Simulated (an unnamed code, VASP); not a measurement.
Given: the input of a run of VASP 6.6.1 on Mo.

Contents of INCAR:

```
SYSTEM = Mo
PREC = Accurate
ENCUT = 500
EDIFF = 1E-6
ISMEAR = -1
SIGMA = 0.05
LREAL = .FALSE.
LASPH = .TRUE.
NELM = 120
ALGO = Normal
ISIF = 2
LWAVE = .FALSE.
LCHARG = .FALSE.
GGA = PS
NBANDS = 13
GGA_COMPAT = .FALSE.
```

File KPOINTS:

```
Automatic mesh
0
G
  12 12 12
  0 0 0
```

POSCAR

```
Mo
1.0
   -1.6154851513      1.6154851513      1.5838089719
    1.6154851513     -1.6154851513      1.5838089719
    1.6154851513      1.6154851513     -1.5838089719
Mo
1
Direct
    0.0000000000      0.0000000000      0.0000000000
```

Potentials or basis: VASP PAW PBE potentials, release 64 (Mo_sv).

The run is started by

```bash
$ cat potpaw_PBE.64/Mo_sv/POTCAR > POTCAR
$ mpirun -np 1 vasp_std > vasp.out
```

Question: Translate it to the unnamed code. Potentials there: all-electron LAPW, scalar-relativistic.

Answer: As run (the cutoff follows the program's own potentials):

input.yaml

```yaml
crystal:
  lattice:
    - [-1.6154851513, 1.6154851513, 1.5838089719]
    - [1.6154851513, -1.6154851513, 1.5838089719]
    - [1.6154851513, 1.6154851513, -1.5838089719]
  atoms:
    - { symbol: Mo, position: [0.0, 0.0, 0.0] }
kpoints:
  mp_grid: { grid: [12, 12, 12] }
scf:
  occupations: { method: fermi_dirac, width: 0.05 }
hamiltonian:
  xc: pbesol
  pseudopotentials: { kind: all_electron, lapw: { basis_error: 0.001 } }
output:
  forces: true
  stress: true
  eigenvalues: true
```

Potentials or basis: all-electron LAPW, scalar-relativistic.

The run is started by

```sh
$ dft run input.yaml --threads 1 --pin off --max-ram 3072MiB --backend cpu --events-out ev --progress --plain --runs-dir out
```

Both were run:

|  | VASP | unnamed code | unnamed code less VASP |
| --- | --- | --- | --- |
| gap on the k mesh at the Fermi level (eV) | none | none | - |
| pressure (GPa) | -17.9 | -18.3 | -0.41 |
| traceless stress, the component that is largest in VASP (GPa) | 4.27 | 4.28 | +0.007 |

VASP's potentials were made for PBE, not for PBEsol. A gap of «none» marks a metal or a gap that the smearing closes. The unnamed code ran all-electron here, and VASP with PAW potentials.

How long it took:

- unnamed code: 7.5 s of wall time on 1 thread of an Intel Xeon 6975P-C (Granite Rapids), started by `dft run input.yaml --threads 1 --pin off --max-ram 3072MiB --backend cpu --events-out ev --progress --plain --runs-dir out`.

Each time is that of a single run on a shared host, so it is rough. A time includes anything else that the run computed. The unnamed code was a development build.
